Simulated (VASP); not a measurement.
# Mn (Pm-3m) in VASP: a series of runs

The runs below take Mn through single point, with revPBE.

Everything below comes from runs of VASP 6.6.1. Logs are shortened: lines on timing, memory, paths and dates and some standing lists are left out, and cuts for length are marked.

### Step 1. The cell of the first run

It takes space group Pm-3m (No. 221, cubic). The conventional cell has a = 2.303 Å, b = 2.303 Å, c = 2.303 Å, α = 90.00°, β = 90.00°, γ = 90.00°. Within 3.0 Å of Mn (site symmetry m-3m) lie 6 Mn at 2.30 Å.

This isn't the form of Mn at room conditions, which is a 58-atom cubic cell.

### Step 2. Single point, revPBE, collinear spin, ferromagnetic start (12.21 Å³/atom)

The input, INCAR:

```
SYSTEM = Mn
ALGO = Normal
EDIFF = 1E-6
ENCUT = 500
GGA = RE
GGA_COMPAT = .False.
ISIF = 2
ISMEAR = -1
ISPIN = 2
LASPH = .True.
LCHARG = .False.
LMAXMIX = 4
LORBIT = 11
LREAL = .False.
LWAVE = .False.
MAGMOM = 0.55
NBANDS = 16
NELM = 200
PREC = Accurate
SIGMA = 0.05
```

The input, KPOINTS:

```
k-points
0
Gamma
  15 15 15
  0 0 0
```

The input, POSCAR:

```
Mn
1.0
    2.3027118846      0.0000000000      0.0000000000
    0.0000000000      2.3027118846      0.0000000000
    0.0000000000      0.0000000000      2.3027118846
Mn
1
Direct
    0.0000000000      0.0000000000      0.0000000000
```

Potentials or basis: VASP PAW PBE potentials, release 64 (Mn_pv).

Launch:

```console
> cat potpaw_PBE.64/Mn_pv/POTCAR > POTCAR
> mpirun -np 1 vasp_std > vasp.out
```

OUTCAR:

```text
SYSTEM = Mn
   EDIFF = 1E-6
   ENCUT = 500
   GGA = RE
   ISIF = 2
   ISMEAR = -1
   ISPIN = 2
   LASPH = .True.
   LORBIT = 11
   LREAL = .False.
   NELM = 200
   PREC = Accurate

 ion  position               nearest neighbor table
   1  0.000  0.000  0.000-

  LATTYP: Found a simple cubic cell.
 ALAT       =     2.3027118846

  Lattice vectors:

 A1 = (   2.3027118846,   0.0000000000,   0.0000000000)
 A2 = (   0.0000000000,   2.3027118846,   0.0000000000)
 A3 = (   0.0000000000,   0.0000000000,   2.3027118846)

Analysis of symmetry for initial positions (statically):
=====================================================================
 Subroutine PRICEL returns:
 Original cell was already a primitive cell.

 Routine SETGRP: Setting up the symmetry group for a
 simple cubic supercell.

 Subroutine GETGRP returns: Found 48 space group operations
 (whereof 48 operations were pure point group operations)
 out of a pool of 48 trial point group operations.

The static configuration has the point symmetry O_h .

Analysis of symmetry for dynamics (positions and initial velocities):
=====================================================================
 Subroutine PRICEL returns:
 Original cell was already a primitive cell.

 Routine SETGRP: Setting up the symmetry group for a
 simple cubic supercell.

 Subroutine GETGRP returns: Found 48 space group operations
 (whereof 48 operations were pure point group operations)
 out of a pool of 48 trial point group operations.

The dynamic configuration has the point symmetry O_h .

Analysis of structural, dynamic, and magnetic symmetry:
=====================================================================
 Subroutine PRICEL returns:
 Original cell was already a primitive cell.

 Routine SETGRP: Setting up the symmetry group for a
 simple cubic supercell.

 Subroutine GETGRP returns: Found 48 space group operations
 (whereof 48 operations were pure point group operations)
 out of a pool of 48 trial point group operations.

The overall configuration has the point symmetry O_h .

 Subroutine INISYM returns: Found 48 space group operations
 (whereof 48 operations are pure point group operations),
 and found     1 'primitive' translations

----------------------------------------------------------------------------------------

                                     Primitive cell

  volume of cell :      12.2101

  direct lattice vectors                    reciprocal lattice vectors
     2.302711885  0.000000000  0.000000000     0.434270569  0.000000000  0.000000000
     0.000000000  2.302711885  0.000000000     0.000000000  0.434270569  0.000000000
     0.000000000  0.000000000  2.302711885     0.000000000  0.000000000  0.434270569

  length of vectors
     2.302711885  2.302711885  2.302711885     0.434270569  0.434270569  0.434270569

  position of ions in fractional coordinates (direct lattice)
     0.000000000  0.000000000  0.000000000

  ion indices of the primitive-cell ions
   primitive index   ion index
                 1           1

----------------------------------------------------------------------------------------

 KPOINTS: k-points

Automatic generation of k-mesh.
 Grid dimensions read from file:
 generate k-points for:   15   15   15

 Generating k-lattice:

  Cartesian coordinates                     Fractional coordinates (reciprocal lattice)
     0.028951371  0.000000000  0.000000000     0.066666667  0.000000000  0.000000000
     0.000000000  0.028951371  0.000000000     0.000000000  0.066666667  0.000000000
     0.000000000  0.000000000  0.028951371     0.000000000  0.000000000  0.066666667

  Length of vectors
     0.028951371  0.028951371  0.028951371

  Shift w.r.t. Gamma in fractional coordinates (k-lattice)
     0.000000000  0.000000000  0.000000000

 Subroutine IBZKPT returns following result:
 ===========================================

 Found    120 irreducible k-points:

 Following reciprocal coordinates:
            Coordinates               Weight
  0.000000  0.000000  0.000000      1.000000
  0.066667  0.000000  0.000000      6.000000
  0.133333  0.000000  0.000000      6.000000
  0.200000  0.000000  0.000000      6.000000
  0.266667  0.000000  0.000000      6.000000
  0.333333  0.000000  0.000000      6.000000
[... 16 lines left out ...]
  0.266667  0.200000  0.000000     24.000000
  0.333333  0.200000  0.000000     24.000000
 [... further k-points ...]
   k-points           NKPTS =    120   k-points in BZ     NKDIM =    120   number of bands    NBANDS=     16
   number of dos      NEDOS =    301   number of ions     NIONS =      1
   total plane-waves  NPLWV =   5832
   dimension x,y,z NGX =    18 NGY =   18 NGZ =   18
   dimension x,y,z NGXF=    36 NGYF=   36 NGZF=   36
   ions per type =               1
   NGX,Y,Z   is equivalent  to a cutoff of  13.00, 13.00, 13.00 a.u.
   NGXF,Y,Z  is equivalent  to a cutoff of  25.99, 25.99, 25.99 a.u.
 SYSTEM =  Mn
   PREC   = accura    normal or accurate (medium, high low for compatibility)
   ISTART =      0    job   : 0-new  1-cont  2-samecut
   ICHARG =      2    charge: 1-file 2-atom 10-const
   ISPIN  =      2    spin polarized calculation?
   LNONCOLLINEAR =      F non collinear calculations
   LSORBIT =      F    spin-orbit coupling
   LASPH  =      T    aspherical Exc in radial PAW
   ENCUT  =  500.0 eV  36.75 Ry    6.06 a.u.   4.20  4.20  4.20*2*pi/ulx,y,z
   NELM   =    200;   NELMIN=  2; NELMDL= -5     # of ELM steps
   EDIFF  = 0.1E-05   stopping-criterion for ELM
   LREAL  =      F    real-space projection
   EDIFFG = 0.1E-04   stopping-criterion for IOM
   NSW    =      0    number of steps for IOM
   IBRION =     -1    ionic relax: 0-MD 1-quasi-New 2-CG
   NFREE  =      0    steps in history (QN), initial steepest desc. (CG)
   ISIF   =      2    stress and relaxation
   ISYM   =      2    0-nonsym 1-usesym 2-fastsym
   POTIM  = 0.5000    time-step for ionic-motion
   TEBEG  =    0.0;   TEEND  =   0.0 temperature during run
   PSTRESS=    0.0 pullay stress
   NELECT =      13.0000    total number of electrons
   NUPDOWN=      -1.0000    fix difference up-down
   EMIN   =  10.00;   EMAX   =-10.00  energy-range for DOS
   EFERMI =   0.00;   METHOD = LEGACY
   ISMEAR =    -1;   SIGMA  =   0.05  broadening in eV -4-tet -1-fermi 0-gaus
   EFERMI_NEDOS =   21; number of points for ismear=-14 and -15
   IALGO  =     38    algorithm
   IMIX   =      4    mixing-type and parameters
     AMIX     =   0.40;   BMIX     =  1.00
     AMIX_MAG =   1.60;   BMIX_MAG =  1.00
  volume/ion in A,a.u.               =      12.21        82.40
  Fermi-wavevector in a.u.,A,eV,Ry     =   1.671667  3.158992 38.021064  2.794469
  Thomas-Fermi vector in A             =   2.756949
   LORBIT       =     11    0 simple, 1 ext, 2 COOP (PROOUT), +10 PAW based schemes
   GGA     = RE    functional components
   LHFCALC =     F    Hartree Fock is set to
   AEXX    =    0.0000 exact exchange contribution
   IVDW    =     0    specifies the selected vdW correction
   LEPSILON=     F    determine dielectric tensor
   LRPA    =     F    only Hartree local field effects (RPA)
 spin polarized calculation
  energy-cutoff  :      500.00
  volume of cell :       12.21
 maximum number of plane-waves:       320
 NGX is ok and might be reduce to    18

 number of electron      13.0000001 magnetization       0.6004600

 Free energy of the ion-electron system (eV)
  ---------------------------------------------------
  ext. energy  EPLUGINS =         0.00000000
  ---------------------------------------------------
  free energy    TOTEN  =        -7.65039861 eV

  energy without entropy =       -7.63778748  energy(sigma->0) =       -7.64409304

 E-fermi :   9.2123     XC(G=0): -13.0488

 val. band max:        9.2103153111   @ k =   0.4667   0.4000   0.0000
 cond. band min:       9.2136994094   @ k =   0.3333   0.2000   0.0000
 fundamental gap:      0.0033840983
 Fermi energy:         9.2122700555

 spin component 1

 k-point     1 :       0.0000    0.0000    0.0000
  band No.  band energies     occupation
      1     -38.8712      1.00000
      2     -38.8712      1.00000
      3     -38.8712      1.00000
      4       1.2950      1.00000
      5       5.5250      1.00000
      6       5.5250      1.00000
[... 8 lines left out ...]
     15      37.7292      0.00000
     16      41.2595      0.00000

 k-point     2 :       0.0667    0.0000    0.0000
  band No.  band energies     occupation
      1     -38.9067      1.00000
      2     -38.8682      1.00000
      3     -38.8682      1.00000
      4       1.4375      1.00000
      5       5.5529      1.00000
      6       5.6181      1.00000
[... 8 lines left out ...]
     15      38.3796      0.00000
     16      41.3441      0.00000
[... 387 lines left out ...]
      5       6.3297      1.00000
      6       7.3219      1.00000
[... 8 lines left out ...]
     15      40.6039      0.00000
     16      43.7205      0.00000

 k-point    24 :       0.3333    0.2000    0.0000
  band No.  band energies     occupation
      1     -39.4372      1.00000
      2     -39.0876      1.00000
      3     -38.7956      1.00000
      4       4.8766      1.00000
      5       6.4024      1.00000
      6       7.5371      1.00000
[... 8 lines left out ...]
     15      40.5855      0.00000
     16      43.1539      0.00000

 [... further k-points ...]

 spin component 2

 k-point     1 :       0.0000    0.0000    0.0000
  band No.  band energies     occupation
      1     -38.1942      1.00000
      2     -38.1942      1.00000
      3     -38.1942      1.00000
      4       1.3788      1.00000
      5       5.8409      1.00000
      6       5.8409      1.00000
[... 8 lines left out ...]
     15      37.8013      0.00000
     16      42.0708      0.00000

 k-point     2 :       0.0667    0.0000    0.0000
  band No.  band energies     occupation
      1     -38.2306      1.00000
      2     -38.1911      1.00000
      3     -38.1911      1.00000
      4       1.5215      1.00000
      5       5.8695      1.00000
      6       5.9341      1.00000
[... 8 lines left out ...]
     15      38.5166      0.00000
     16      42.1121      0.00000
[... 387 lines left out ...]
      5       6.6695      1.00000
      6       7.6526      1.00000
[... 8 lines left out ...]
     15      41.5551      0.00000
     16      43.8171      0.00000

 k-point    24 :       0.3333    0.2000    0.0000
  band No.  band energies     occupation
      1     -38.7736      1.00000
      2     -38.4160      1.00000
      3     -38.1173      1.00000
      4       5.0605      1.00000
      5       6.7613      1.00000
      6       7.8962      1.00000
[... 8 lines left out ...]
     15      41.5260      0.00000
     16      43.2565      0.00000

 [... further k-points ...]
[... 5 lines left out ...]
  --------------------------------------------------------------------------------------
  -------------------------------------------------------------------------------------
  Total        0.0115379      0.0115379      0.0115379      0.0000000     -0.0000000      0.0000000
  in kB        1.5139788      1.5139788      1.5139788      0.0000000     -0.0000000      0.0000000
  external PRESSURE =       1.5139788 kB  Pullay stress =       0.0000000 kB

 VOLUME and BASIS-vectors are now :
 -----------------------------------------------------------------------------
  energy-cutoff  :      500.00
  volume of cell :       12.21
      direct lattice vectors                 reciprocal lattice vectors
     2.302711885  0.000000000  0.000000000     0.434270569  0.000000000  0.000000000
     0.000000000  2.302711885  0.000000000     0.000000000  0.434270569  0.000000000
     0.000000000  0.000000000  2.302711885     0.000000000  0.000000000  0.434270569

 POSITION                                       TOTAL-FORCE (eV/Angst)
 -----------------------------------------------------------------------------------
      0.00000      0.00000      0.00000         0.000000      0.000000      0.000000
 -----------------------------------------------------------------------------------
    total drift:                               -0.000000      0.000000      0.000000

  FREE ENERGIE OF THE ION-ELECTRON SYSTEM (eV)
  ---------------------------------------------------
  free  energy   TOTEN  =        -7.6503986083 eV

  energy  without entropy=       -7.6377874787  energy(sigma->0) =       -7.64409304

 total charge

# of ion       s       p       d       tot
------------------------------------------
    1        0.413   6.298   5.241  11.951

 magnetization (x)

# of ion       s       p       d       tot
------------------------------------------
    1       -0.002  -0.005   0.607   0.600
```

It took 35 s on 1 thread of Intel Xeon 8481C, shared host; peak memory 0.15 GiB.

Results:

| Property | Result |
| --- | --- |
| Free energy | -7.6504 eV |
| Pressure | 0.2 GPa |
| Net moment | 0.60 μB per cell |
| Site moments | Mn +0.60 μB |
| Valence electrons inside the program's atomic spheres | Mn 11.95 |

Caveat: the PAW data sets were made with another functional, which shifts forces and pressure a little.

### Step 3. Single point, revPBE, collinear spin, ferromagnetic start (12.70 Å³/atom)

This run uses another cell than the first one, of 12.70 Å³/atom.

The input, INCAR:

```
SYSTEM = Mn
  ALGO = Normal
  EDIFF = 1E-6
  ENCUT = 500
  GGA = RE
  GGA_COMPAT = .False.
  ISIF = 2
  ISMEAR = -1
  ISPIN = 2
  LASPH = .True.
  LCHARG = .True.
  LELF = .True.
  LMAXMIX = 4
  LORBIT = 11
  LREAL = .False.
  LVHAR = .True.
  LWAVE = .False.
  MAGMOM = 0.55
  NBANDS = 16
  NELM = 200
  PREC = Accurate
  SIGMA = 0.05
```

KPOINTS is that of step 2.

The input, POSCAR:

```
Mn
1.0
    2.3330142002      0.0000000000      0.0000000000
    0.0000000000      2.3330142002      0.0000000000
    0.0000000000      0.0000000000      2.3330142002
Mn
1
Direct
    0.0000000000      0.0000000000      0.0000000000
```

Potentials or basis: VASP PAW PBE potentials, release 64 (Mn_pv).

Launch:

```console
> cat potpaw_PBE.64/Mn_pv/POTCAR > POTCAR
> mpirun -np 1 vasp_std > vasp.out
```

Run time: 25 s. Hardware: 1 thread of Intel Xeon 8481C, shared host; peak memory 0.15 GiB.

It converged, with:

| Property | Result |
| --- | --- |
| Free energy | -7.6415 eV |
| Pressure | -6.2 GPa |
| Net moment | 0.72 μB per cell |
| Site moments | Mn +0.72 μB |
| Valence electrons inside the program's atomic spheres | Mn 11.89 |

Levels at points of the mesh, in eV from the Fermi level:
Spin up:
```
           k point  band 5  band 6  band 7  band 8  band 9  band 10
(0.00, 0.00, 0.00)   -3.53   -3.53    1.08    1.08    1.08    19.48
```
Spin down:
```tsv
k point	band 3	band 4	band 5	band 6	band 7	band 8	band 9	band 10
(0.00, 0.00, 0.00)	-47.33	-7.63	-3.14	-3.14	2.06	2.06	2.06	19.70
```

Caveat: the cell stands under tension; the PAW data sets were made with another functional, which shifts forces and pressure a little.

### Step 4. Single point, revPBE, collinear spin, ferromagnetic start (10.74 Å³/atom)

This run uses another cell than the first one, of 10.74 Å³/atom.

The input, INCAR:

```
PREC = Accurate
ENCUT = 500
EDIFF = 1E-6
ISMEAR = -1
SIGMA = 0.05
LREAL = F
LASPH = T
NELM = 200
ALGO = Normal
ISIF = 2
LWAVE = F
LCHARG = F
ISPIN = 2
MAGMOM = 0.55
LORBIT = 11
LMAXMIX = 4
GGA = RE
NBANDS = 16
GGA_COMPAT = F
```

The input, KPOINTS:

```
Automatic mesh
0
Gamma
  15 15 15
```

The input, POSCAR:

```
Mn
1.0
    2.2066518898      0.0000000000      0.0000000000
    0.0000000000      2.2066518898      0.0000000000
    0.0000000000      0.0000000000      2.2066518898
Mn
1
Direct
    0.0000000000      0.0000000000      0.0000000000
```

Launch:

```console
> cat potpaw_PBE.64/Mn_pv/POTCAR > POTCAR
> mpirun -np 1 vasp_std > vasp.out
```

It took 12 s on 1 thread of Intel Xeon 8481C, shared host; peak memory 0.14 GiB.

It converged, with:

- Free energy: -7.5195 eV
- Pressure: 31.6 GPa
- Net moment: 0.23 μB per cell
- Site moments: Mn +0.22 μB
- Valence electrons inside the program's atomic spheres: Mn 12.20

Levels at points of the mesh, in eV from the Fermi level:
Spin up:
| k point | band 5 | band 6 | band 7 | band 8 | band 9 | band 10 |
| --- | --- | --- | --- | --- | --- | --- |
| (0.00, 0.00, 0.00) | -4.28 | -4.28 | 1.74 | 1.74 | 1.74 | 21.67 |
Spin down:
| k point | band 3 | band 4 | band 5 | band 6 | band 7 | band 8 | band 9 | band 10 |
| --- | --- | --- | --- | --- | --- | --- | --- | --- |
| (0.00, 0.00, 0.00) | -47.62 | -8.50 | -4.16 | -4.16 | 2.06 | 2.06 | 2.06 | 21.74 |

Caveat: the cell stands under pressure; the PAW data sets were made with another functional, which shifts forces and pressure a little.

### Step 5. Single point, revPBE, collinear spin, ferromagnetic start (11.72 Å³/atom)

This run uses another cell than the first one, of 11.72 Å³/atom.

The input, INCAR:

```
ALGO = Normal
EDIFF = 1E-6
ENCUT = 500
GGA = RE
GGA_COMPAT = F
ISIF = 2
ISMEAR = -1
ISPIN = 2
LASPH = T
LCHARG = T
LELF = T
LMAXMIX = 4
LORBIT = 11
LREAL = F
LVHAR = T
LWAVE = F
MAGMOM = 0.55
NBANDS = 16
NELM = 200
PREC = Accurate
SIGMA = 0.05
```

The input, KPOINTS:

```
k-points
0
Gamma
  15 15 15
```

The input, POSCAR:

```
Mn
1.0
    2.2715903414      0.0000000000      0.0000000000
    0.0000000000      2.2715903414      0.0000000000
    0.0000000000      0.0000000000      2.2715903414
Mn
1
Direct
    0.0000000000      0.0000000000      0.0000000000
```

Launch:

```console
> cat potpaw_PBE.64/Mn_pv/POTCAR > POTCAR
> mpirun -np 1 vasp_std > vasp.out
```

Run time: 39 s. Hardware: 1 thread of Intel Xeon 8481C, shared host; peak memory 0.14 GiB.

Results (log left out):

```
Free energy                                           : -7.6373 eV
Pressure                                              : 8.3 GPa
Net moment                                            : 0.49 μB per cell
Site moments                                          : Mn +0.48 μB
Valence electrons inside the program's atomic spheres : Mn 12.02
```

Levels at points of the mesh, in eV from the Fermi level:
Spin up:
```csv
k point,band 4,band 5,band 6,band 7,band 8,band 9,band 10,band 11
"(0.00, 0.00, 0.00)",-8.12,-3.87,-3.87,1.37,1.37,1.37,20.50,20.50
```
Spin down:
```csv
k point,band 2,band 3,band 4,band 5,band 6,band 7,band 8,band 9,band 10,band 11
"(0.00, 0.00, 0.00)",-47.48,-47.48,-8.05,-3.62,-3.62,2.04,2.04,2.04,20.65,20.65
```

Caveat: the cell stands under pressure; the PAW data sets were made with another functional, which shifts forces and pressure a little.

### Step 6. Overview

| cell | gap on the mesh (eV) | pressure (GPa) | moment (μB) |
| --- | --- | --- | --- |
| a = 2.303 Å, 1 atom | none | 0.2 | 0.60 |
| a = 2.333 Å, 1 atom | none | -6.2 | 0.72 |
| a = 2.207 Å, 1 atom | none | 31.6 | 0.23 |
| a = 2.272 Å, 1 atom | none | 8.3 | 0.49 |

Alike in all rows: task single point; level revPBE; potentials or basis VASP PAW PBE potentials, release 64 (Mn_pv); spin collinear, ferromagnetic start; k mesh 15 × 15 × 15; cutoff (eV) 500; smearing fermi-dirac 0.05 eV.

Caveats: the PAW data sets were made with another functional, which shifts forces and pressure a little; the cell stands under pressure (at least some runs); the cell stands under tension (at least some runs).

Absolute energies hang on the potentials; compare differences alone.
